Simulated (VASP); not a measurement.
Input of a VASP 6.6.1 run:

The input INCAR:

```
SYSTEM = CoSi16
PREC = Accurate
ENCUT = 520
EDIFF = 1E-6
ISMEAR = 0
SIGMA = 0.05
LREAL = .FALSE.
LASPH = .TRUE.
NELM = 200
ALGO = Normal
ISIF = 2
LWAVE = .FALSE.
LCHARG = .FALSE.
ISPIN = 2
MAGMOM = 0 0 0 0 0 0 0 0 0 0 0 0 0 0 0 0 0.32
LORBIT = 11
LMAXMIX = 4
GGA = PE
IVDW = 12
NBANDS = 54
GGA_COMPAT = .FALSE.
```

KPOINTS

```
regular mesh
0
G
  2 2 2
  0 0 0
```

File POSCAR:

```
CoSi16
1.0
    0.0000000000      5.4300000000      5.4300000000
    5.4300000000      0.0000000000      5.4300000000
    5.4300000000      5.4300000000      0.0000000000
Si Co
16 1
Direct
    0.0008811234     -0.0057883057      0.0124273481
    0.1361350829      0.1310695212      0.1122708103
   -0.0006704420     -0.0083255064      0.4845601289
    0.0949317680      0.1139059853      0.6401468692
    0.0025127072      0.5044049724     -0.0056309392
    0.1298944751      0.6182075506      0.1279885820
    0.0056562615      0.4843619705      0.5022365562
    0.1300861878      0.6163390424      0.6195055249
    0.5107139042      0.0004196133     -0.0083505525
    0.6192722836      0.1224155617      0.1360945672
    0.4670215470      0.0061241252      0.5100688766
    0.6188437385      0.1211995396      0.6162391344
    0.5071091160      0.4983345304     -0.0017209024
    0.6286889503      0.6268616943      0.1210985267
    0.5066018416      0.4969659300      0.4940337017
    0.6198850829      0.6266688766      0.6246005525
    0.8360150092      0.8556002762      0.3947511050
```

Potentials or basis: VASP PAW PBE potentials, release 64 (Si, Co).

Launch:

```sh
$ cat potpaw_PBE.64/Si/POTCAR potpaw_PBE.64/Co/POTCAR > POTCAR
$ mpirun -np 1 vasp_std > vasp.out
```

(1) Estimate the largest force.

(2) Predict the band gap on the k mesh.

(3) What does it give for the dispersion energy per atom?

Answers

(1) 0.073 eV/Å.

(2) 0.07 eV.

(3) -0.326 eV.

Caveat: the k points lie up to 0.50 Å⁻¹ apart.

Timing: the PBE+D3(BJ) single point behind this (17 atoms in its input) took 11 min of wall time on one MPI rank of virtual AMD Turin. The host was shared with other jobs, which can slow a run.
